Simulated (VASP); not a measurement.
# Al (Fm-3m) in VASP: electric field gradients with LDA

Aim: the electric field gradients of Al with LDA.

Program: VASP 6.6.1. These are calculated values, not measurements. Logs are shortened: lines on timing, memory, paths and dates and some standing lists are left out, and cuts for length are marked.

### 1 The cell of the first run

Symmetry: Fm-3m, No. 225, cubic system. The conventional cell has a = 4.040 Å, b = 4.040 Å, c = 4.040 Å, α = 90.00°, β = 90.00°, γ = 90.00°. Within 3.8 Å of Al (site symmetry m-3m) lie 12 Al at 2.86 Å.

### 2 Electric field gradients, LDA

INCAR

```
SYSTEM = Al
  PREC = Accurate
  ENCUT = 400
  EDIFF = 1E-8
  ISMEAR = -1
  SIGMA = 0.05
  LREAL = .FALSE.
  LASPH = .TRUE.
  NELM = 120
  ALGO = Normal
  ISIF = 2
  LWAVE = .FALSE.
  LCHARG = .FALSE.
  LEFG = .TRUE.
  NBANDS = 8
  GGA_COMPAT = .FALSE.
```

KPOINTS

```
regular mesh
0
G
  17 17 17
  0 0 0
```

POSCAR

```
Al
1.0
    0.0000000000      2.0200343478      2.0200343478
    2.0200343478      0.0000000000      2.0200343478
    2.0200343478      2.0200343478      0.0000000000
Al
1
Direct
    0.0000000000      0.0000000000      0.0000000000
```

Potentials or basis: VASP PAW LDA potentials, release 64 (Al).

Launch:

```console
$ cat potpaw_LDA.64/Al/POTCAR > POTCAR
$ mpirun -np 1 vasp_std > vasp.out
```

OUTCAR:

```text
SYSTEM = Al
   PREC = Accurate
   ENCUT = 400
   EDIFF = 1E-8
   ISMEAR = -1
   LREAL = .FALSE.
   LASPH = .TRUE.
   NELM = 120
   ISIF = 2

 ion  position               nearest neighbor table
   1  0.000  0.000  0.000-

  LATTYP: Found a face centered cubic cell.
 ALAT       =     4.0400686956

  Lattice vectors:

 A1 = (   0.0000000000,   2.0200343478,   2.0200343478)
 A2 = (   2.0200343478,   0.0000000000,   2.0200343478)
 A3 = (   2.0200343478,   2.0200343478,   0.0000000000)

Analysis of symmetry for initial positions (statically):
=====================================================================
 Subroutine PRICEL returns:
 Original cell was already a primitive cell.

 Routine SETGRP: Setting up the symmetry group for a
 face centered cubic supercell.

 Subroutine GETGRP returns: Found 48 space group operations
 (whereof 48 operations were pure point group operations)
 out of a pool of 48 trial point group operations.

The static configuration has the point symmetry O_h .

Analysis of symmetry for dynamics (positions and initial velocities):
=====================================================================
 Subroutine PRICEL returns:
 Original cell was already a primitive cell.

 Routine SETGRP: Setting up the symmetry group for a
 face centered cubic supercell.

 Subroutine GETGRP returns: Found 48 space group operations
 (whereof 48 operations were pure point group operations)
 out of a pool of 48 trial point group operations.

The dynamic configuration has the point symmetry O_h .

 Subroutine INISYM returns: Found 48 space group operations
 (whereof 48 operations are pure point group operations),
 and found     1 'primitive' translations

----------------------------------------------------------------------------------------

                                     Primitive cell

  volume of cell :      16.4857

  direct lattice vectors                    reciprocal lattice vectors
     0.000000000  2.020034348  2.020034348    -0.247520544  0.247520544  0.247520544
     2.020034348  0.000000000  2.020034348     0.247520544 -0.247520544  0.247520544
     2.020034348  2.020034348  0.000000000     0.247520544  0.247520544 -0.247520544

  length of vectors
     2.856759971  2.856759971  2.856759971     0.428718158  0.428718158  0.428718158

  position of ions in fractional coordinates (direct lattice)
     0.000000000  0.000000000  0.000000000

  ion indices of the primitive-cell ions
   primitive index   ion index
                 1           1

----------------------------------------------------------------------------------------

 KPOINTS: regular mesh

Automatic generation of k-mesh.
 Grid dimensions read from file:
 generate k-points for:   17   17   17

 Generating k-lattice:

  Cartesian coordinates                     Fractional coordinates (reciprocal lattice)
    -0.014560032  0.014560032  0.014560032     0.058823529  0.000000000  0.000000000
     0.014560032 -0.014560032  0.014560032     0.000000000  0.058823529  0.000000000
     0.014560032  0.014560032 -0.014560032     0.000000000  0.000000000  0.058823529

  Length of vectors
     0.025218715  0.025218715  0.025218715

  Shift w.r.t. Gamma in fractional coordinates (k-lattice)
     0.000000000  0.000000000  0.000000000

 Subroutine IBZKPT returns following result:
 ===========================================

 Found    165 irreducible k-points:

 Following reciprocal coordinates:
            Coordinates               Weight
  0.000000  0.000000  0.000000      1.000000
  0.058824  0.000000  0.000000      8.000000
  0.117647  0.000000  0.000000      8.000000
  0.176471  0.000000  0.000000      8.000000
  0.235294  0.000000  0.000000      8.000000
  0.294118  0.000000  0.000000      8.000000
[... 16 lines left out ...]
 -0.176471  0.058824  0.000000     24.000000
 -0.117647  0.058824  0.000000     24.000000
 [... further k-points ...]
   k-points           NKPTS =    165   k-points in BZ     NKDIM =    165   number of bands    NBANDS=      8
   number of dos      NEDOS =    301   number of ions     NIONS =      1
   total plane-waves  NPLWV =   8000
   dimension x,y,z NGX =    20 NGY =   20 NGZ =   20
   dimension x,y,z NGXF=    40 NGYF=   40 NGZF=   40
   ions per type =               1
   NGX,Y,Z   is equivalent  to a cutoff of  11.64, 11.64, 11.64 a.u.
   NGXF,Y,Z  is equivalent  to a cutoff of  23.28, 23.28, 23.28 a.u.
 SYSTEM =  Al
   PREC   = accura    normal or accurate (medium, high low for compatibility)
   ISTART =      0    job   : 0-new  1-cont  2-samecut
   ICHARG =      2    charge: 1-file 2-atom 10-const
   ISPIN  =      1    spin polarized calculation?
   LNONCOLLINEAR =      F non collinear calculations
   LSORBIT =      F    spin-orbit coupling
   LASPH  =      T    aspherical Exc in radial PAW
   ENCUT  =  400.0 eV  29.40 Ry    5.42 a.u.   4.66  4.66  4.66*2*pi/ulx,y,z
   NELM   =    120;   NELMIN=  2; NELMDL= -5     # of ELM steps
   EDIFF  = 0.1E-07   stopping-criterion for ELM
   LREAL  =      F    real-space projection
   EDIFFG = 0.1E-06   stopping-criterion for IOM
   NSW    =      0    number of steps for IOM
   IBRION =     -1    ionic relax: 0-MD 1-quasi-New 2-CG
   NFREE  =      0    steps in history (QN), initial steepest desc. (CG)
   ISIF   =      2    stress and relaxation
   ISYM   =      2    0-nonsym 1-usesym 2-fastsym
   POTIM  = 0.5000    time-step for ionic-motion
   TEBEG  =    0.0;   TEEND  =   0.0 temperature during run
   PSTRESS=    0.0 pullay stress
   NELECT =       3.0000    total number of electrons
   NUPDOWN=      -1.0000    fix difference up-down
   EMIN   =  10.00;   EMAX   =-10.00  energy-range for DOS
   EFERMI =   0.00;   METHOD = LEGACY
   ISMEAR =    -1;   SIGMA  =   0.05  broadening in eV -4-tet -1-fermi 0-gaus
   EFERMI_NEDOS =   21; number of points for ismear=-14 and -15
   IALGO  =     38    algorithm
   IMIX   =      4    mixing-type and parameters
     AMIX     =   0.40;   BMIX     =  1.00
     AMIX_MAG =   1.60;   BMIX_MAG =  1.00
  volume/ion in A,a.u.               =      16.49       111.25
  Fermi-wavevector in a.u.,A,eV,Ry     =   0.927712  1.753121 11.709847  0.860650
  Thomas-Fermi vector in A             =   2.053811
   LORBIT       =      0    0 simple, 1 ext, 2 COOP (PROOUT), +10 PAW based schemes
   GGA     = CA    functional components
   LHFCALC =     F    Hartree Fock is set to
   AEXX    =    0.0000 exact exchange contribution
   IVDW    =     0    specifies the selected vdW correction
   LEPSILON=     F    determine dielectric tensor
   LRPA    =     F    only Hartree local field effects (RPA)
 non-spin polarized calculation
  energy-cutoff  :      400.00
  volume of cell :       16.49
 maximum number of plane-waves:       310
   NGX =  9   NGY =  9   NGZ =  9

 number of electron       3.0000000 magnetization

 Free energy of the ion-electron system (eV)
  ---------------------------------------------------
  ext. energy  EPLUGINS =         0.00000000
  ---------------------------------------------------
  free energy    TOTEN  =        -4.18857574 eV

  energy without entropy =       -4.18485383  energy(sigma->0) =       -4.18671478

 E-fermi :   7.7976     XC(G=0): -10.3469

 val. band max:        7.7867960408   @ k =  -0.4118   0.3529   0.0000
 cond. band min:       7.8128074395   @ k =  -0.3529   0.4706   0.1765
 fundamental gap:      0.0260113987
 Fermi energy:         7.7975893560

 k-point     1 :       0.0000    0.0000    0.0000
  band No.  band energies     occupation
      1      -3.3056      2.00000
      2      20.3774      0.00000
      3      20.3774      0.00000
      4      20.3774      0.00000
      5      21.7022      0.00000
      6      21.7022      0.00000
      7      21.7022      0.00000
      8      24.4202      0.00000

 k-point     2 :       0.0588    0.0000    0.0000
  band No.  band energies     occupation
      1      -3.2117      2.00000
      2      18.7203      0.00000
      3      20.0104      0.00000
      4      20.0104      0.00000
      5      22.2117      0.00000
      6      22.2117      0.00000
      7      22.3687      0.00000
      8      25.3525      0.00000

 k-point     3 :       0.1176    0.0000    0.0000
  band No.  band energies     occupation
      1      -2.9304      2.00000
      2      16.3734      0.00000
      3      19.4558      0.00000
      4      19.4558      0.00000
      5      22.4599      0.00000
      6      23.1442      0.00000
      7      23.1442      0.00000
      8      25.5021      0.00000

 k-point     4 :       0.1765    0.0000    0.0000
  band No.  band energies     occupation
      1      -2.4628      2.00000
      2      14.0265      0.00000
      3      18.9962      0.00000
      4      18.9962      0.00000
      5      22.3081      0.00000
      6      23.5779      0.00000
      7      23.5779      0.00000
      8      25.0711      0.00000

 k-point     5 :       0.2353    0.0000    0.0000
  band No.  band energies     occupation
      1      -1.8108      2.00000
      2      11.7703      0.00000
      3      18.6759      0.00000
      4      18.6759      0.00000
      5      22.1558      0.00000
      6      22.6912      0.00000
      7      22.6912      0.00000
      8      26.1908      0.00000

 k-point     6 :       0.2941    0.0000    0.0000
  band No.  band energies     occupation
      1      -0.9770      2.00000
      2       9.6372      0.00000
      3      18.5059      0.00000
      4      18.5059      0.00000
      5      21.6778      0.00000
      6      21.6778      0.00000
      7      22.0908      0.00000
      8      25.7828      0.00000

 k-point     7 :       0.3529    0.0000    0.0000
  band No.  band energies     occupation
      1       0.0356      2.00000
      2       7.6437      1.91197
      3      18.4900      0.00000
      4      18.4900      0.00000
      5      20.7723      0.00000
      6      20.7723      0.00000
      7      22.1559      0.00000
      8      24.8247      0.00000
[... 133 lines left out ...]
 k-point    20 :      -0.3529    0.0588    0.0000
  band No.  band energies     occupation
      1       0.4935      2.00000
      2       7.0878      2.00000
      3      16.7535      0.00000
      4      19.3095      0.00000
      5      19.8642      0.00000
      6      20.8700      0.00000
      7      22.8672      0.00000
      8      25.4672      0.00000

 k-point    21 :      -0.2941    0.0588    0.0000
  band No.  band energies     occupation
      1      -0.5772      2.00000
      2       9.0292      0.00000
      3      16.7197      0.00000
      4      19.7107      0.00000
      5      20.2932      0.00000
      6      21.7457      0.00000
      7      22.7549      0.00000
      8      26.2867      0.00000

 k-point    22 :      -0.2353    0.0588    0.0000
  band No.  band energies     occupation
      1      -1.4705      2.00000
      2      11.1113      0.00000
      3      16.8478      0.00000
      4      19.8540      0.00000
      5      21.2648      0.00000
      6      22.6610      0.00000
      7      22.8562      0.00000
      8      25.5505      0.00000

 k-point    23 :      -0.1765    0.0588    0.0000
  band No.  band energies     occupation
      1      -2.1830      2.00000
      2      13.3166      0.00000
      3      17.1379      0.00000
      4      20.1126      0.00000
      5      22.2985      0.00000
      6      22.8392      0.00000
      7      23.8393      0.00000
      8      24.2223      0.00000

 k-point    24 :      -0.1176    0.0588    0.0000
  band No.  band energies     occupation
      1      -2.7120      2.00000
      2      15.6034      0.00000
      3      17.5972      0.00000
      4      20.4659      0.00000
      5      22.4268      0.00000
      6      22.9281      0.00000
      7      24.1343      0.00000
      8      24.1981      0.00000

 [... further k-points ...]
[... 5 lines left out ...]
  --------------------------------------------------------------------------------------
  -------------------------------------------------------------------------------------
  Total       -0.3316505     -0.3316505     -0.3316505      0.0000000      0.0000000     -0.0000000
  in kB      -32.2318349    -32.2318349    -32.2318349      0.0000000      0.0000000     -0.0000000
  external PRESSURE =     -32.2318349 kB  Pullay stress =       0.0000000 kB

 VOLUME and BASIS-vectors are now :
 -----------------------------------------------------------------------------
  energy-cutoff  :      400.00
  volume of cell :       16.49
      direct lattice vectors                 reciprocal lattice vectors
     0.000000000  2.020034348  2.020034348    -0.247520544  0.247520544  0.247520544
     2.020034348  0.000000000  2.020034348     0.247520544 -0.247520544  0.247520544
     2.020034348  2.020034348  0.000000000     0.247520544  0.247520544 -0.247520544

 POSITION                                       TOTAL-FORCE (eV/Angst)
 -----------------------------------------------------------------------------------
      0.00000      0.00000      0.00000        -0.000000      0.000000      0.000000
 -----------------------------------------------------------------------------------
    total drift:                                0.000000      0.000000     -0.000000

  FREE ENERGIE OF THE ION-ELECTRON SYSTEM (eV)
  ---------------------------------------------------
  free  energy   TOTEN  =        -4.1885757397 eV

  energy  without entropy=       -4.1848538299  energy(sigma->0) =       -4.18671478

 Electric field gradients (V/A^2)
---------------------------------------------------------------------
 ion       V_xx      V_yy      V_zz      V_xy      V_xz      V_yz
---------------------------------------------------------------------
   1       0.000    -0.000     0.000    -0.000    -0.000    -0.000
---------------------------------------------------------------------

 Electric field gradients after diagonalization (V/A^2)
 (convention: |V_zz| > |V_xx| > |V_yy|)
----------------------------------------------------------------------
 ion       V_xx      V_yy      V_zz     asymmetry (V_yy - V_xx)/ V_zz
----------------------------------------------------------------------
   1       0.000     0.000    -0.000       0.000
----------------------------------------------------------------------

           NMR quadrupolar parameters

 Cq : quadrupolar parameter    Cq=e*Q*V_zz/h
 eta: asymmetry parameters     (V_yy - V_xx)/ V_zz
 Q  : nuclear electric quadrupole moment in mb (millibarn)
----------------------------------------------------------------------
 ion       Cq(MHz)       eta       Q (mb)
----------------------------------------------------------------------
   1      -0.000       0.000       1.000
----------------------------------------------------------------------
```

It took 11 s on 1 thread of Intel Xeon 8481C, shared host; peak memory 0.12 GiB.

Results:

* Free energy: -4.1886 eV
* Pressure: -3.2 GPa
* Band gap on the k mesh: zero (an odd number of electrons rules out a gap without spin polarisation)
* Largest electric field gradient by atom: under 0.05 V/Å² on every atom

Levels at points of the mesh, in eV from the Fermi level:
| k point | band 1 | band 2 | band 3 | band 4 |
| --- | --- | --- | --- | --- |
| (0.00, 0.00, 0.00) | -11.10 | 12.58 | 12.58 | 12.58 |

Caveat: the cell stands under tension.

The gap in the log of VASP goes by the Fermi energy; the results here count the filled bands.